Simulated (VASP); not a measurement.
# Ta2H5 (I-4m2) in VASP: relaxation of cell and atoms with PBE

Aim: the relaxation of cell and atoms of Ta2H5 with PBE.

All numbers are computed with VASP 6.6.1; they aren't measurements. Logs are shortened: lines on timing, memory, paths and dates and some standing lists are left out, and cuts for length are marked.

### Step 1. The cell of the first run

It takes space group I-4m2 (No. 119, tetragonal). The conventional cell has a = 5.031 Å, b = 5.031 Å, c = 5.420 Å, α = 90.00°, β = 90.00°, γ = 90.00°. Ta (site symmetry 2mm) has 4 H at 1.83 Å within 2.4 Å. Within 2.0 Å of H (site symmetry 2) lie 3 H at 1.35 to 1.91 Å and 2 Ta at 1.83 Å. Within 1.8 Å of H (site symmetry -4m2) lie 4 H at 1.35 Å.

The cell was generated, and may not be a known phase.

### Step 2. Relaxation of cell and atoms, PBE

INCAR reads:

```
SYSTEM = Ta2H5
PREC     = Accurate       ! precision mode
ENCUT    = 600            ! plane-wave cutoff, eV
EDIFF    = 1E-6           ! SCF threshold, eV
ISMEAR   = 0              ! smearing method
SIGMA    = 0.1            ! smearing width, eV
LREAL    = .False.        ! projectors in reciprocal space
LASPH    = .True.         ! aspherical terms in the spheres
NELM     = 60             ! most SCF steps
ALGO     = Normal         ! electronic algorithm
ISIF     = 3              ! what is computed and relaxed
LWAVE    = .False.        ! write WAVECAR
LCHARG   = .False.        ! write CHGCAR
GGA      = PE             ! functional
IBRION   = 2              ! ionic algorithm
NSW      = 100            ! ionic steps
EDIFFG   = -0.01          ! ionic threshold
```

KPOINTS reads:

```
Automatic mesh
0
Gamma
  10 10 10
  0 0 0
```

POSCAR reads:

```
Ta2H5
1.0
   -2.5153403976      2.5153403976      2.7101828934
    2.5153403976     -2.5153403976      2.7101828934
    2.5153403976      2.5153403976     -2.7101828934
Ta H
2 5
Direct
    0.9828353205      0.4828353205      0.5000000000
    0.5171646795      0.0171646795      0.5000000000
    0.1896445126      0.1896445126      0.3792890253
    0.8103554874      0.8103554874      0.6207109747
    0.8103554874      0.1896445126      0.0000000000
    0.1896445126      0.8103554874      0.0000000000
    0.0000000000      0.0000000000      0.0000000000
```

Potentials or basis: VASP PAW PBE potentials, release 64 (Ta_pv, H).

Launch:

```sh
> cat potpaw_PBE.64/Ta_pv/POTCAR potpaw_PBE.64/H/POTCAR > POTCAR
> mpirun -np 1 vasp_std > vasp.out
```

OUTCAR:

```text
SYSTEM = Ta2H5
   PREC = Accurate
   ENCUT = 600
   EDIFF = 1E-6
   ISMEAR = 0
   LREAL = .False.
   LASPH = .True.
   NELM = 60
   ISIF = 3
   GGA = PE
   IBRION = 2
   NSW = 100
   EDIFFG = -0.01

 ion  position               nearest neighbor table
   1  0.983  0.483  0.500-   3 1.83   4 1.83   6 1.83   5 1.83   2 2.52   2 2.90   2 3.56   2 3.56
                             2 3.56   2 3.56
   2  0.517  0.017  0.500-   4 1.83   3 1.83   5 1.83   6 1.83   1 2.52   1 2.90   1 3.56   1 3.56
                             1 3.56   1 3.56
   3  0.190  0.190  0.379-   1 1.83   2 1.83
   4  0.810  0.810  0.621-   2 1.83   1 1.83
   5  0.810  0.190  0.000-   1 1.83   2 1.83
   6  0.190  0.810  0.000-   2 1.83   1 1.83
   7  0.000  0.000  0.000-

  LATTYP: Found a body centered tetragonal cell.
 ALAT       =     5.0306807952
 C/A-ratio  =     1.0774616811

  Lattice vectors:

 A1 = (  -2.5153403976,   2.5153403976,   2.7101828934)
 A2 = (   2.5153403976,  -2.5153403976,   2.7101828934)
 A3 = (   2.5153403976,   2.5153403976,  -2.7101828934)

Analysis of symmetry for initial positions (statically):
=====================================================================
 Subroutine PRICEL returns:
 Original cell was already a primitive cell.

 Routine SETGRP: Setting up the symmetry group for a
 body centered tetragonal supercell.

 Subroutine GETGRP returns: Found  8 space group operations
 (whereof  8 operations were pure point group operations)
 out of a pool of 16 trial point group operations.

The static configuration has the point symmetry D_2d.

Analysis of symmetry for dynamics (positions and initial velocities):
=====================================================================
 Subroutine PRICEL returns:
 Original cell was already a primitive cell.

 Routine SETGRP: Setting up the symmetry group for a
 body centered tetragonal supercell.

 Subroutine GETGRP returns: Found  8 space group operations
 (whereof  8 operations were pure point group operations)
 out of a pool of 16 trial point group operations.

The dynamic configuration has the point symmetry D_2d.

 Subroutine INISYM returns: Found  8 space group operations
 (whereof  8 operations are pure point group operations),
 and found     1 'primitive' translations

----------------------------------------------------------------------------------------

                                     Primitive cell

  volume of cell :      68.5886

  direct lattice vectors                    reciprocal lattice vectors
    -2.515340398  2.515340398  2.710182893     0.000000000  0.198780253  0.184489394
     2.515340398 -2.515340398  2.710182893     0.198780253  0.000000000  0.184489394
     2.515340398  2.515340398 -2.710182893     0.198780253  0.198780253  0.000000000

  length of vectors
     4.472020343  4.472020343  4.472020343     0.271200895  0.271200895  0.281117729

  position of ions in fractional coordinates (direct lattice)
     0.982835321  0.482835321  0.500000000
     0.517164679  0.017164679  0.500000000
     0.189644513  0.189644513  0.379289025
     0.810355487  0.810355487  0.620710975
     0.810355487  0.189644513  0.000000000
     0.189644513  0.810355487  0.000000000
     0.000000000  0.000000000  0.000000000

  ion indices of the primitive-cell ions
   primitive index   ion index
                 1           1
                 2           2
                 3           3
                 4           4
                 5           5
                 6           6
                 7           7

----------------------------------------------------------------------------------------

 KPOINTS: Automatic mesh

Automatic generation of k-mesh.
 Grid dimensions read from file:
 generate k-points for:   10   10   10

 Generating k-lattice:

  Cartesian coordinates                     Fractional coordinates (reciprocal lattice)
     0.000000000  0.019878025  0.018448939     0.100000000 -0.000000000  0.000000000
     0.019878025  0.000000000  0.018448939    -0.000000000  0.100000000  0.000000000
     0.019878025  0.019878025  0.000000000     0.000000000  0.000000000  0.100000000

  Length of vectors
     0.027120089  0.027120089  0.028111773

  Shift w.r.t. Gamma in fractional coordinates (k-lattice)
     0.000000000  0.000000000  0.000000000

 Subroutine IBZKPT returns following result:
 ===========================================

 Found    102 irreducible k-points:

 Following reciprocal coordinates:
            Coordinates               Weight
  0.000000  0.000000  0.000000      1.000000
  0.100000  0.000000 -0.000000      8.000000
  0.200000  0.000000 -0.000000      8.000000
  0.300000 -0.000000  0.000000      8.000000
  0.400000 -0.000000  0.000000      8.000000
  0.500000 -0.000000  0.000000      4.000000
[... 16 lines left out ...]
  0.300000  0.300000  0.000000      8.000000
  0.400000  0.300000  0.000000     16.000000
 [... further k-points ...]
   k-points           NKPTS =    102   k-points in BZ     NKDIM =    102   number of bands    NBANDS=     17
   number of dos      NEDOS =    301   number of ions     NIONS =      7
   total plane-waves  NPLWV =  46656
   dimension x,y,z NGX =    36 NGY =   36 NGZ =   36
   dimension x,y,z NGXF=    72 NGYF=   72 NGZF=   72
   ions per type =               2   5
   NGX,Y,Z   is equivalent  to a cutoff of  13.38, 13.38, 13.38 a.u.
   NGXF,Y,Z  is equivalent  to a cutoff of  26.77, 26.77, 26.77 a.u.
 SYSTEM =  Ta2H5
   PREC   = accura    normal or accurate (medium, high low for compatibility)
   ISTART =      0    job   : 0-new  1-cont  2-samecut
   ICHARG =      2    charge: 1-file 2-atom 10-const
   ISPIN  =      1    spin polarized calculation?
   LNONCOLLINEAR =      F non collinear calculations
   LSORBIT =      F    spin-orbit coupling
   LASPH  =      T    aspherical Exc in radial PAW
   ENCUT  =  600.0 eV  44.10 Ry    6.64 a.u.   8.93  8.93  8.93*2*pi/ulx,y,z
   NELM   =     60;   NELMIN=  2; NELMDL= -5     # of ELM steps
   EDIFF  = 0.1E-05   stopping-criterion for ELM
   LREAL  =      F    real-space projection
   EDIFFG = -.1E-01   stopping-criterion for IOM
   NSW    =    100    number of steps for IOM
   IBRION =      2    ionic relax: 0-MD 1-quasi-New 2-CG
   NFREE  =      1    steps in history (QN), initial steepest desc. (CG)
   ISIF   =      3    stress and relaxation
   ISYM   =      2    0-nonsym 1-usesym 2-fastsym
   POTIM  = 0.5000    time-step for ionic-motion
   TEBEG  =    0.0;   TEEND  =   0.0 temperature during run
   PSTRESS=    0.0 pullay stress
   NELECT =      27.0000    total number of electrons
   NUPDOWN=      -1.0000    fix difference up-down
   EMIN   =  10.00;   EMAX   =-10.00  energy-range for DOS
   EFERMI =   0.00;   METHOD = LEGACY
   ISMEAR =     0;   SIGMA  =   0.10  broadening in eV -4-tet -1-fermi 0-gaus
   EFERMI_NEDOS =   21; number of points for ismear=-14 and -15
   IALGO  =     38    algorithm
   IMIX   =      4    mixing-type and parameters
     AMIX     =   0.40;   BMIX     =  1.00
     AMIX_MAG =   1.60;   BMIX_MAG =  1.00
  volume/ion in A,a.u.               =       9.80        66.12
  Fermi-wavevector in a.u.,A,eV,Ry     =   1.199809  2.267310 19.586147  1.439541
  Thomas-Fermi vector in A             =   2.335662
   LORBIT       =      0    0 simple, 1 ext, 2 COOP (PROOUT), +10 PAW based schemes
   GGA     = PE    functional components
   LHFCALC =     F    Hartree Fock is set to
   AEXX    =    0.0000 exact exchange contribution
   IVDW    =     0    specifies the selected vdW correction
   LEPSILON=     F    determine dielectric tensor
   LRPA    =     F    only Hartree local field effects (RPA)
 conjugate gradient relaxation of ions
 non-spin polarized calculation
 Gauss-broadening in eV      SIGMA  =   0.10
  energy-cutoff  :      600.00
  volume of cell :       68.59
 maximum number of plane-waves:      2314
   NGX = 17   NGY = 17   NGZ = 17

--------------------------------------- Ionic step        1  -------------------------------------------

 number of electron      26.9999997 magnetization

 Free energy of the ion-electron system (eV)
  ---------------------------------------------------
  ext. energy  EPLUGINS =         0.00000000
  ---------------------------------------------------
  free energy    TOTEN  =       -35.25119863 eV

  energy without entropy =      -35.23253392  energy(sigma->0) =      -35.24186628

------------------------ aborting loop because EDIFF is reached ----------------------------------------

  FORCE on cell =-STRESS in cart. coord.  units (eV):
  Direction    XX          YY          ZZ          XY          YZ          ZX
  --------------------------------------------------------------------------------------
  -------------------------------------------------------------------------------------
  Total        0.2438662      0.2438662      0.1122517      0.0000000      0.0000000     -0.0000000
  in kB        5.6965248      5.6965248      2.6221122      0.0000000      0.0000000     -0.0000000
  external PRESSURE =       4.6717206 kB  Pullay stress =       0.0000000 kB
[... 104 lines left out ...]
  FREE ENERGIE OF THE ION-ELECTRON SYSTEM (eV)
  ---------------------------------------------------
  free  energy   TOTEN  =       -35.2541081411 eV

  energy  without entropy=      -35.2364294797  energy(sigma->0) =      -35.24526881

[... ionic steps 4 to 11 ...]

--------------------------------------- Ionic step       12  -------------------------------------------

 number of electron      26.9999999 magnetization

------------------------ aborting loop because EDIFF is reached ----------------------------------------

  FORCE on cell =-STRESS in cart. coord.  units (eV):
  Direction    XX          YY          ZZ          XY          YZ          ZX
  --------------------------------------------------------------------------------------
  -------------------------------------------------------------------------------------
  Total        0.0004202      0.0004202     -0.0991481      0.0000000      0.0000000     -0.0000000
  in kB        0.0098898      0.0098898     -2.3336019      0.0000000      0.0000000     -0.0000000
  external PRESSURE =      -0.7712741 kB  Pullay stress =       0.0000000 kB
[... 67 lines left out ...]
  energy  without entropy=      -35.2500685754  energy(sigma->0) =      -35.25805750

--------------------------------------- Ionic step       14  -------------------------------------------

 number of electron      26.9999999 magnetization

 Free energy of the ion-electron system (eV)
  ---------------------------------------------------
  ext. energy  EPLUGINS =         0.00000000
  ---------------------------------------------------
  free energy    TOTEN  =       -35.26625182 eV

  energy without entropy =      -35.25025552  energy(sigma->0) =      -35.25825367

 E-fermi :   2.7950     XC(G=0): -10.3744

 val. band max:        2.7938505168   @ k =  -0.3000  -0.4000   0.3000
 cond. band min:       2.8053075009   @ k =  -0.3000  -0.3000   0.2000
 fundamental gap:      0.0114569841
 Fermi energy:         2.7950114424

 k-point     1 :       0.0000    0.0000    0.0000
  band No.  band energies     occupation
      1     -32.3017      2.00000
      2     -31.9450      2.00000
      3     -31.9450      2.00000
      4     -31.8847      2.00000
      5     -31.8847      2.00000
      6     -30.9333      2.00000
[... 9 lines left out ...]
     16       5.6090      0.00000
     17       6.0006      0.00000
[... 443 lines left out ...]
      1     -32.0481      2.00000
      2     -32.0437      2.00000
      3     -31.9236      2.00000
      4     -31.9065      2.00000
      5     -31.8063      2.00000
      6     -31.2330      2.00000
[... 9 lines left out ...]
     16       4.3696      0.00000
     17       4.7989      0.00000

 [... further k-points ...]

------------------------ aborting loop because EDIFF is reached ----------------------------------------

  FORCE on cell =-STRESS in cart. coord.  units (eV):
  Direction    XX          YY          ZZ          XY          YZ          ZX
  --------------------------------------------------------------------------------------
  -------------------------------------------------------------------------------------
  Total        0.0435312      0.0435312     -0.0686119      0.0000000      0.0000000     -0.0000000
  in kB        1.0257711      1.0257711     -1.6167729      0.0000000      0.0000000     -0.0000000
  external PRESSURE =       0.1449231 kB  Pullay stress =       0.0000000 kB
[... 22 lines left out ...]
  FREE ENERGIE OF THE ION-ELECTRON SYSTEM (eV)
  ---------------------------------------------------
  free  energy   TOTEN  =       -35.2662518194 eV

  energy  without entropy=      -35.2502555224  energy(sigma->0) =      -35.25825367

 reached required accuracy - stopping structural energy minimisation
```

Run time: 8.4 min. Hardware: 1 thread of Intel Xeon Platinum 8488C (Sapphire Rapids), shared host; peak memory 0.31 GiB.

What came out:

```yaml
Free_energy: -35.2663 eV
Relaxed_volume: 9.71 Å³/atom
Relaxed_cell: a = 4.457 Å, b = 4.457 Å, c = 4.457 Å, α = 111.07°, β = 111.07°, γ = 106.32°
Space_group_after_relaxing_to_0.1_Å: I4/mmm (No. 139)
Energy_gained_by_relaxing: 2.2 meV/atom
Ionic_steps: 14
Pressure_after_relaxing: 0.0 GPa
Largest_force_after_relaxing: 0.006 eV/Å
Band_gap_on_the_k_mesh: zero (an odd number of electrons rules out a gap without spin polarisation)
```

Forces on the atoms (eV/Å):
```
Ta   0.000  0.000  0.006
Ta   0.000  0.000 -0.006
H   -0.003 -0.003  0.000
H    0.003  0.003  0.000
H   -0.003  0.003  0.000
H    0.003 -0.003  0.000
H    0.000  0.000  0.000
```

The path:
```
step  energy change (eV)  largest force (eV/Å)  pressure (GPa)  volume (Å³)
   1              0.0000                0.1394            0.47        68.59
   2             -0.0022                0.1057           -0.07        68.87
   3             -0.0029                0.0696           -0.69        69.20
   4             -0.0047                0.0646           -0.65        69.08
   5             -0.0092                0.0480           -0.46        68.71
   6             -0.0137                0.0327            0.29        67.99
   7             -0.0140                0.0221           -0.08        68.17
   8             -0.0142                0.0258            0.04        68.11
   9             -0.0144                0.0218           -0.04        68.15
  10             -0.0147                0.0104           -0.28        68.25
  11             -0.0148                0.0094           -0.26        68.21
  12             -0.0150                0.0061           -0.08        68.07
  13             -0.0148                0.0084            0.25        67.80
  14             -0.0151                0.0057            0.01        67.99
```

Final structure:
```yaml
crystal:
  lattice:
    - [-2.52212, 2.52212, 2.67221]
    - [2.52212, -2.52212, 2.67221]
    - [2.52212, 2.52212, -2.67221]
  atoms:
    - { symbol: Ta, position: [0.99940, 0.49940, 0.50000] }
    - { symbol: Ta, position: [0.50060, 0.00060, 0.50000] }
    - { symbol: H, position: [0.18969, 0.18969, 0.37939] }
    - { symbol: H, position: [0.81031, 0.81031, 0.62061] }
    - { symbol: H, position: [0.81031, 0.18969, 0.00000] }
    - { symbol: H, position: [0.18969, 0.81031, 0.00000] }
    - { symbol: H, position: [0.00000, 0.00000, 0.00000] }
```

Caveat: spin-orbit coupling is left out, which moves the levels of the heavy elements; an odd number of electrons without spin polarisation forces a metal; a magnetic or distorted state may lie lower.
